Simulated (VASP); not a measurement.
A run of VASP 6.6.1 is set up as follows.

INCAR

```
ALGO = Normal
EDIFF = 1E-8
ENCUT = 520
GGA = PS
ISIF = 2
ISMEAR = -1
LASPH = T
LCHARG = F
LEFG = T
LREAL = F
LWAVE = F
NBANDS = 20
NELM = 80
PREC = Accurate
SIGMA = 0.03
```

Contents of KPOINTS:

```
k-points
0
Gamma
  14 14 11
```

The input POSCAR:

```
Ga
1.0
    1.3783745474     -4.0130333442      0.0000000000
    1.3783745474      4.0130333442      0.0000000000
   -0.1170571877      0.0000000000      3.3187930272
Ga
2
Direct
    0.8690000000      0.1310000000      0.2500000000
    0.1310000000      0.8690000000      0.7500000000
```

Potentials or basis: VASP PAW PBE potentials, release 64 (Ga_d).

The run is started by

```bash
$ cat potpaw_PBE.64/Ga_d/POTCAR > POTCAR
$ mpirun -np 1 vasp_std > vasp.out
```

Task: What does it give for the band gap on the k mesh?

Result: Zero (bands 13 and 14 overlap by 8.05 eV).

Task: Predict the pressure.

Result: -1.3 GPa.

Task: Predict the largest force.

Result: 0.187 eV/Å.

Stress tensor (GPa, compression positive):
```
-1.30  0.00 -0.11
 0.00 -1.18  0.00
-0.11  0.00 -1.32
```

Caveat: without QUAD_EFG the Cq values of the log hold for a quadrupole moment of 1 mb, not for the nuclei; the PAW data sets were made with another functional, which shifts forces and pressure a little.

Run time: the VASP run behind this (2 atoms in its input) took 8.3 min of wall time on one MPI rank of Intel Xeon 8481C. The host was shared, so the time is rough.
